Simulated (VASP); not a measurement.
# Ti9Si in VASP: a series of runs

Ti9Si is run at these levels: PBE; tasks: single point.

Everything below comes from runs of VASP 6.6.1. Logs are shortened: lines on timing, memory, paths and dates and some standing lists are left out, and cuts for length are marked.

**1. The cell of the first run**

The cell holds a slab with vacuum, 10 atoms: a = 4.579 Å, b = 5.384 Å, c = 20.801 Å, α = 90.00°, β = 90.00°, γ = 115.17°.

**2. Single point, PBE**

File INCAR:

```
SYSTEM = Ti9Si
PREC = Accurate
ENCUT = 520
EDIFF = 1E-6
ISMEAR = 0
SIGMA = 0.1
LREAL = .False.
LASPH = .True.
NELM = 60
ALGO = Normal
ISIF = 2
LWAVE = .False.
LCHARG = .False.
LDIPOL = .True.
IDIPOL = 3
DIPOL = 0.5 0.5 0.341
GGA = PE
NBANDS = 67
```

File KPOINTS:

```
regular mesh
0
Gamma
  7 6 1
  0 0 0
```

File POSCAR:

```
Ti9Si
1.0
    4.5793473381      0.0000000000      0.0000000000
   -2.2896736690      4.8731803173      0.0000000000
    0.0000000000      0.0000000000     20.8008028311
Ti Si
9 1
Direct
    0.5259511637      0.0519023274      0.1923002700
    0.8311413964      0.6622827928      0.2107665519
    0.1363316291      0.2726632583      0.2292328340
    0.3570925601      0.7141851202      0.3030979621
    0.6640847992      0.3281368264      0.3193552711
    0.9697449144      0.9393324533      0.3378269322
    0.1905287611      0.3816414126      0.4115069858
    0.5011079414      0.0025593214      0.4254608482
    0.8026484359      0.6055378280      0.4471367238
    0.8026484359      0.8555378280      0.5362748960
```

Potentials or basis: VASP PAW PBE potentials, release 64 (Ti_sv, Si).

The run is started by

```console
cat potpaw_PBE.64/Ti_sv/POTCAR potpaw_PBE.64/Si/POTCAR > POTCAR
mpirun -np 1 vasp_std > vasp.out
```

OUTCAR:

```text
SYSTEM = Ti9Si
   PREC = Accurate
   ENCUT = 520
   EDIFF = 1E-6
   ISMEAR = 0
   LREAL = .False.
   LASPH = .True.
   NELM = 60
   ISIF = 2
   GGA = PE

 ion  position               nearest neighbor table
   1  0.526  0.052  0.192-   3 2.64   3 2.64   4 2.83
   2  0.831  0.662  0.211-   5 2.78
   3  0.136  0.273  0.229-   1 2.64   1 2.64   4 2.64   6 2.78
   4  0.357  0.714  0.303-   6 2.64   6 2.64   3 2.64   7 2.78   1 2.83   8 2.91
   5  0.664  0.328  0.319-   8 2.72   2 2.78
   6  0.970  0.939  0.338-   4 2.64   4 2.64   7 2.64   3 2.78   9 2.80
   7  0.191  0.382  0.412-   9 2.64   9 2.64   6 2.64   4 2.78
   8  0.501  0.003  0.425-   5 2.72   4 2.91  10 2.96
   9  0.803  0.606  0.447-  10 2.29   7 2.64   7 2.64   6 2.80
  10  0.803  0.856  0.536-   9 2.29   8 2.96

  LATTYP: Found a base centered orthorhombic cell.
 ALAT       =     4.5793473381
 B/A-ratio  =     2.1283296319
 C/A-ratio  =     4.5423072974

  Lattice vectors:

 A1 = (   2.2896736690,  -4.8731803173,   0.0000000000)
 A2 = (   2.2896736691,   4.8731803173,   0.0000000000)
 A3 = (   0.0000000000,   0.0000000000,  20.8008028311)

Analysis of symmetry for initial positions (statically):
=====================================================================
 Subroutine PRICEL returns:
 Original cell was already a primitive cell.

 Routine SETGRP: Setting up the symmetry group for a
 base centered orthorhombic supercell.

 Subroutine GETGRP returns: Found  1 space group operations
 (whereof  1 operations were pure point group operations)
 out of a pool of  8 trial point group operations.

The static configuration has the point symmetry C_1 .

Analysis of symmetry for dynamics (positions and initial velocities):
=====================================================================
 Subroutine PRICEL returns:
 Original cell was already a primitive cell.

 Routine SETGRP: Setting up the symmetry group for a
 base centered orthorhombic supercell.

 Subroutine GETGRP returns: Found  1 space group operations
 (whereof  1 operations were pure point group operations)
 out of a pool of  8 trial point group operations.

The dynamic configuration has the point symmetry C_1 .

 Subroutine INISYM returns: Found  1 space group operations
 (whereof  1 operations are pure point group operations),
 and found     1 'primitive' translations

----------------------------------------------------------------------------------------

[... 143 lines left out ...]
   EFERMI_NEDOS =   21; number of points for ismear=-14 and -15
   IALGO  =     38    algorithm
   IMIX   =      4    mixing-type and parameters
     AMIX     =   0.40;   BMIX     =  1.00
     AMIX_MAG =   1.60;   BMIX_MAG =  1.00
  volume/ion in A,a.u.               =      46.42       313.25
  Fermi-wavevector in a.u.,A,eV,Ry     =   1.019175  1.925962 14.132613  1.038718
  Thomas-Fermi vector in A             =   2.152674
   LORBIT       =      0    0 simple, 1 ext, 2 COOP (PROOUT), +10 PAW based schemes
   GGA     = PE    functional components
   LHFCALC =     F    Hartree Fock is set to
   AEXX    =    0.0000 exact exchange contribution
   IVDW    =     0    specifies the selected vdW correction
   LEPSILON=     F    determine dielectric tensor
   LRPA    =     F    only Hartree local field effects (RPA)
 non-spin polarized calculation
 Gauss-broadening in eV      SIGMA  =   0.10
  energy-cutoff  :      520.00
  volume of cell :      464.19
 maximum number of plane-waves:     12546
 NGX is ok and might be reduce to    36

 dipolmoment           0.000000      0.000000     -0.065722 electrons x Angstroem

 number of electron     112.0000006 magnetization

 dipolmoment           0.000000      0.000000      0.112023 electrons x Angstroem

 Free energy of the ion-electron system (eV)
  ---------------------------------------------------
  ext. energy  EPLUGINS =         0.00000000
  ---------------------------------------------------
  free energy    TOTEN  =       -69.21841016 eV

  energy without entropy =      -69.12575941  energy(sigma->0) =      -69.17208479

 E-fermi :   0.3533     XC(G=0):  -5.3304

 val. band max:        0.3505376291   @ k =   0.4286   0.0000   0.0000
 cond. band min:       0.3574819723   @ k =   0.4286   0.3333   0.0000
 fundamental gap:      0.0069443431
 Fermi energy:         0.3533100343

 k-point     1 :       0.0000    0.0000    0.0000
  band No.  band energies     occupation
      1     -56.6114      2.00000
      2     -56.5470      2.00000
      3     -56.5104      2.00000
      4     -56.3715      2.00000
      5     -56.3058      2.00000
      6     -56.2261      2.00000
[... 1529 lines left out ...]
     66       1.3390      0.00000
     67       1.4890      0.00000

------------------------ aborting loop because EDIFF is reached ----------------------------------------

 vacuum level on the upper side and lower side of the slab       (xc-potential included)         0.282        -0.577

  FORCE on cell =-STRESS in cart. coord.  units (eV):
  Direction    XX          YY          ZZ          XY          YZ          ZX
  --------------------------------------------------------------------------------------
  -------------------------------------------------------------------------------------
  Total       -5.4713710     -4.6577119     -1.0859912     -0.5846970      3.6774591     -1.7903717
  in kB      -18.8847213    -16.0763347     -3.7483551     -2.0181120     12.6929411     -6.1795610
  external PRESSURE =     -12.9031370 kB  Pullay stress =       0.0000000 kB

 VOLUME and BASIS-vectors are now :
 -----------------------------------------------------------------------------
  energy-cutoff  :      520.00
  volume of cell :      464.19
      direct lattice vectors                 reciprocal lattice vectors
     4.579347338  0.000000000  0.000000000     0.218371730  0.102602401  0.000000000
    -2.289673669  4.873180317  0.000000000     0.000000000  0.205204802  0.000000000
     0.000000000  0.000000000 20.800802831     0.000000000  0.000000000  0.048075067

 POSITION                                       TOTAL-FORCE (eV/Angst)
 -----------------------------------------------------------------------------------
      2.28967      0.25293      4.00000         0.004591      0.009675      0.077371
      2.28967      3.22742      4.38411        -0.014105     -0.247924      0.452602
     -0.00000      1.32874      4.76823        -0.022533      0.058881     -0.133219
      0.00000      3.48035      6.30468        -0.008388      0.166429     -0.340257
      2.28975      1.59907      6.64285         0.010694      0.065077     -0.095938
      2.29003      4.57754      7.02707         0.052393     -0.008222     -0.261670
     -0.00134      1.85981      8.55968        -0.177048     -0.328067      0.519134
      2.28889      0.01247      8.84993         0.285572     -0.758248      1.177591
      2.28912      2.95090      9.30080         0.848234     -0.491221     -1.420485
      1.71670      4.16919     11.15495        -0.979410      1.533620      0.024872
 -----------------------------------------------------------------------------------
    total drift:                                0.000098     -0.000280      0.000660

  FREE ENERGIE OF THE ION-ELECTRON SYSTEM (eV)
  ---------------------------------------------------
  free  energy   TOTEN  =       -69.2184101629 eV

  energy  without entropy=      -69.1257594142  energy(sigma->0) =      -69.17208479

 vacuum level on the upper side and lower side of the slab         5.136         4.247
```

stdout:

```text
POSCAR found type information on POSCAR TiSi
 POSCAR found :  2 types and      10 ions
 scaLAPACK will be used
 LDA part: xc-table for (Slater+PW92), standard interpolation
 -----------------------------------------------------------------------------
|                                                                             |
|           W    W    AA    RRRRR   N    N  II  N    N   GGGG   !!!           |
|           W    W   A  A   R    R  NN   N  II  NN   N  G    G  !!!           |
|           W    W  A    A  R    R  N N  N  II  N N  N  G       !!!           |
|           W WW W  AAAAAA  RRRRR   N  N N  II  N  N N  G  GGG   !            |
|           WW  WW  A    A  R   R   N   NN  II  N   NN  G    G                |
|           W    W  A    A  R    R  N    N  II  N    N   GGGG   !!!           |
|                                                                             |
|     Your reciprocal lattice and k-lattice belong to different lattice       |
|     classes:                                                                |
|                                                                             |
|        The reciprocal lattice is base centered orthorhombic,                |
|        whereas your k-lattice is simple monoclinic.                         |
|                                                                             |
|     Results are often still useful ...                                      |
|                                                                             |
 -----------------------------------------------------------------------------

 POSCAR, INCAR and KPOINTS ok, starting setup
 FFT: planning ... GRIDC
 FFT: planning ... GRID_SOFT
 FFT: planning ... GRID
 WAVECAR not read
 entering main loop
```

It took 23 min on 1 thread of AMD EPYC 9R45 (Zen 5), shared host; peak memory 0.76 GiB.

Results:

| Item | Value |
| --- | --- |
| Free energy | -69.2184 eV |
| Largest force | 1.820 eV/Å |
| Band gap on the k mesh | zero (bands 56 and 57 overlap by 0.12 eV) |

Forces on the atoms (eV/Å):
```
Ti   0.005  0.010  0.077
Ti  -0.014 -0.248  0.453
Ti  -0.023  0.059 -0.133
Ti  -0.008  0.166 -0.340
Ti   0.011  0.065 -0.096
Ti   0.052 -0.008 -0.262
Ti  -0.177 -0.328  0.519
Ti   0.286 -0.758  1.178
Ti   0.848 -0.491 -1.420
Si  -0.979  1.534  0.025
```

**3. Single point, PBE**

File INCAR:

```
SYSTEM = Ti9Si
  PREC = Accurate
  ENCUT = 520
  EDIFF = 1E-7
  ISMEAR = 0
  SIGMA = 0.1
  LREAL = .FALSE.
  LASPH = .TRUE.
  NELM = 100
  ALGO = Normal
  ISIF = 2
  LWAVE = .FALSE.
  LCHARG = .FALSE.
  LDIPOL = .TRUE.
  IDIPOL = 3
  DIPOL = 0.5 0.5 0.342
  GGA = PE
  NBANDS = 67
```

File KPOINTS:

```
Automatic mesh
0
G
  7 6 1
  0 0 0
```

POSCAR, as its differences from that of step 2:

```diff
@@ -17,2 +17,2 @@
     0.8026484359      0.6055378280      0.4471367238
-    0.8026484359      0.8555378280      0.5362748960
+    1.0526484359      0.6055378280      0.5420053616
```

Potentials or basis: VASP PAW PBE potentials, release 64 (Ti_sv, Si).

The run is started by

```console
cat potpaw_PBE.64/Ti_sv/POTCAR potpaw_PBE.64/Si/POTCAR > POTCAR
mpirun -np 1 vasp_std > vasp.out
```

It took 24 min on 1 thread of AMD EPYC 9R45 (Zen 5), shared host; peak memory 0.76 GiB.

The run converged. Its results:

| Quantity | Value |
| --- | --- |
| Free energy | -69.3513 eV |
| Largest force | 2.061 eV/Å |
| Band gap on the k mesh | zero (bands 56 and 57 overlap by 0.11 eV) |

Forces in eV/Å, atoms in the order of the input:
```
Ti  -0.002 -0.005  0.099
Ti   0.008 -0.272  0.438
Ti   0.006  0.105 -0.123
Ti  -0.047  0.219 -0.339
Ti   0.070 -0.014 -0.200
Ti  -0.046 -0.108 -0.027
Ti  -0.334  0.013  0.785
Ti  -0.232 -0.212  1.022
Ti  -1.090  0.510 -1.673
Si   1.668 -0.236  0.017
```

Levels at points of the mesh, in eV from the Fermi level:
```tsv
k point	band 53	band 54	band 55	band 56	band 57	band 58	band 59	band 60
(0.00, 0.00, 0.00)	-0.44	-0.11	-0.05	0.09	0.21	0.28	0.36	0.46
(0.00, 0.50, 0.00)	-0.67	-0.38	-0.20	-0.08	0.00	0.25	0.55	0.62
```

**4. Single point, PBE**

File INCAR:

```
SYSTEM = Ti9Si
PREC = Accurate ; ENCUT = 520
EDIFF = 1E-6 ; ISMEAR = 0
SIGMA = 0.1 ; LREAL = .False.
LASPH = .True. ; NELM = 100
ALGO = Normal ; ISIF = 2
LWAVE = .False. ; LCHARG = .True.
LDIPOL = .True. ; IDIPOL = 3
DIPOL = 0.5 0.5 0.341 ; GGA = PE
LELF = .True. ; LVHAR = .True.
LVACPOTAV = .True. ; NBANDS = 67
```

File KPOINTS:

```
Automatic mesh
0
Gamma
  7 6 1
  0 0 0
```

POSCAR, as its differences from that of step 3:

```diff
@@ -17,2 +17,2 @@
     0.8026484359      0.6055378280      0.4471367238
-    1.0526484359      0.6055378280      0.5420053616
+    0.8026484359      1.3555378280      0.5355990733
```

The run is started by

```console
cat potpaw_PBE.64/Ti_sv/POTCAR potpaw_PBE.64/Si/POTCAR > POTCAR
mpirun -np 1 vasp_std > vasp.out
```

It took 23 min on 1 thread of AMD EPYC 9R45 (Zen 5), shared host; peak memory 0.76 GiB.

The run converged. Its results:

```
Free energy            : -69.6427 eV
Largest force          : 2.070 eV/Å
Band gap on the k mesh : zero (bands 56 and 57 overlap by 0.03 eV)
```

Forces in eV/Å, atoms in the order of the input:
```
Ti   0.032  0.038  0.067
Ti   0.009 -0.264  0.457
Ti  -0.061  0.111 -0.147
Ti   0.025  0.231 -0.500
Ti   0.086  0.001 -0.222
Ti  -0.006 -0.209 -0.016
Ti  -0.392 -0.371  0.857
Ti   0.101  0.495  0.869
Ti  -0.548  1.436 -1.386
Si   0.753 -1.467  0.021
```

Levels at points of the mesh, in eV from the Fermi level:
| k point | band 52 | band 53 | band 54 | band 55 | band 56 | band 57 | band 58 | band 59 | band 60 | band 61 |
| --- | --- | --- | --- | --- | --- | --- | --- | --- | --- | --- |
| (0.00, 0.00, 0.00) | -0.58 | -0.47 | -0.11 | -0.08 | 0.01 | 0.09 | 0.35 | 0.40 | 0.58 | 0.64 |
| (0.00, 0.50, 0.00) | -0.71 | -0.59 | -0.37 | -0.24 | -0.15 | -0.01 | 0.14 | 0.50 | 0.58 | 0.75 |

**5. Overview**

| cell | gap on the mesh (eV) | largest force (eV/Å) |
| --- | --- | --- |
| as given, atomic positions A | none | 1.82 |
| as given, atomic positions B | none | 2.06 |
| as given, atomic positions C | none | 2.07 |

Alike in all rows: task single point; level PBE; potentials or basis VASP PAW PBE potentials, release 64 (Ti_sv, Si); no spin polarisation; k mesh 7 × 6 × 1; cutoff (eV) 520; smearing gaussian 0.1 eV.

Total energies depend on the potentials used, so only differences within one code and one set of settings carry meaning.
